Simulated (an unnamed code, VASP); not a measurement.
Tl in VASP and in the unnamed code

```
CELL_PARAMETERS angstrom
3.40140 0.00000 0.00000
-1.70070 2.94570 0.00000
0.00000 0.00000 5.44300
ATOMIC_POSITIONS crystal
Tl 0.33333 0.66667 0.25000
Tl 0.66667 0.33333 0.75000
```

Alike in both runs: task single point; functional LDA; k mesh 11 × 11 × 6; occupations methfessel-paxton of order 1, width 0.3 eV; no spin polarisation.

|  | VASP | unnamed code |
| --- | --- | --- |
| version | VASP 6.6.1 | unnamed code |
| potentials or method | VASP PAW LDA potentials, release 64 (Tl_d), cutoff 520 eV | plane waves (420 eV) with PAW, scalar-relativistic |
| valence electrons in the cell | 26 | 26 |

```tsv
	VASP	unnamed code	unnamed code less VASP
pressure (GPa)	0.1	0.0	-0.10
traceless stress, the component that is largest in VASP (GPa)	0.07	0.03	-0.038
```

LDA's correlation is that of Perdew and Zunger in VASP and of Perdew and Wang (1992) in the unnamed code.

Neither program's run includes spin-orbit coupling.

How long it took:

- unnamed code: 1.9 s of wall time on 2 threads of an Arm Neoverse V1, started by `dft run input.yaml --threads 2 --pin off --max-ram 5120MiB --backend cpu --events-out ev --progress --plain --runs-dir out`.

Each time is that of a single run on a shared host, so it is rough. A run may also have computed things that aren't shown. The unnamed code was a development build.
